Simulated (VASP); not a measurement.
# Si20H9F: single point with PBE+D3(BJ)

System: Si20H9F, a slab with vacuum.

```
CELL_PARAMETERS angstrom
7.67918 0.00000 0.00000
0.00000 7.67918 0.00000
0.00000 0.00000 19.25550
ATOMIC_POSITIONS crystal
H 0.40939 0.00000 0.05193
H 0.09061 0.00000 0.05193
H 0.90939 0.00000 0.05193
H 0.59061 0.00000 0.05193
H 0.40939 0.50000 0.05193
H 0.09061 0.50000 0.05193
H 0.90939 0.50000 0.05193
H 0.59061 0.50000 0.05193
H 0.60704 0.28580 0.41586
Si 0.25000 0.00000 0.09688
Si 0.75000 0.00000 0.09688
Si 0.25000 0.50000 0.09688
Si 0.75000 0.50000 0.09688
Si 0.24921 0.24736 0.16305
Si 0.75056 0.24798 0.16499
Si 0.24952 0.75296 0.16221
Si 0.75025 0.75229 0.16186
Si 0.00356 0.24905 0.22417
Si 0.49665 0.24818 0.22363
Si 0.99964 0.74787 0.22443
Si 0.50008 0.74791 0.22424
Si 0.99482 0.98953 0.28868
Si 0.50539 0.98885 0.28822
Si 0.99888 0.51112 0.29777
Si 0.50185 0.51101 0.29720
Si 0.25018 0.05641 0.34611
Si 0.74900 0.05880 0.35296
Si 0.25083 0.35048 0.29518
Si 0.74977 0.34552 0.29202
F 0.59156 0.37229 0.45126
```

| Property | Result |
| --- | --- |
| Program | VASP 6.6.1 |
| Task | single point |
| Functional | PBE |
| Dispersion | D3(BJ) |
| Potentials or basis | VASP PAW PBE potentials, release 64 (H, Si, F) |
| Cutoff | 520 eV |
| k mesh | 1 × 1 × 1 |
| Occupations | fermi-dirac, width 0.05 eV |
| Spin | no spin polarisation |
| Dipole correction | no |
| Further INCAR settings | ALGO = Normal; EDIFF = 1e-06; NBANDS = 69; NELMDL = -8 |

```
Largest force              : 1.115 eV/Å
Dispersion energy per atom : -0.182 eV
```

Forces in eV/Å, atoms in the order of the input:
```
H   -0.763  0.068  0.020
H    0.749  0.064  0.003
H   -0.745  0.094  0.033
H    0.759  0.097  0.048
H   -0.969 -0.045  0.072
H    0.975 -0.050  0.056
H   -0.983 -0.078  0.082
H    0.985 -0.075  0.087
H    0.166  0.014  0.217
Si  -0.017 -0.067 -0.650
Si   0.014  0.047 -0.484
Si  -0.035  0.133 -0.637
Si   0.012  0.000 -0.624
Si   0.070  0.508 -0.380
Si  -0.035  0.475 -0.416
Si   0.018 -0.450 -0.335
Si  -0.036 -0.423 -0.409
Si  -0.112 -0.277  0.152
Si   0.063 -0.304  0.129
Si   0.011 -0.589  0.474
Si  -0.036 -0.629  0.402
Si   0.135  0.797  0.719
Si  -0.208  0.759  0.679
Si   0.061 -0.757  0.193
Si  -0.070 -0.691  0.134
Si   0.041  0.798 -0.777
Si   0.031  0.741 -0.596
Si   0.001 -0.042  0.908
Si   0.038 -0.120  0.887
F   -0.123  0.002  0.016
```

Levels at points of the mesh, in eV from the Fermi level:
| k point | band 46 | band 47 | band 48 | band 49 | band 50 | band 51 |
| --- | --- | --- | --- | --- | --- | --- |
| (0.00, 0.00, 0.00) | -0.47 | -0.43 | -0.34 | 0.33 | 0.95 | 1.38 |

Run time: 3.7 min on 1 thread of Intel Xeon 8481C, with other jobs on the host, peak memory 0.91 GiB.

Caveat: the k points lie up to 0.82 Å⁻¹ apart, too coarse for converged energies, forces and pressures; there is no dipole correction, which matters where the two faces differ.
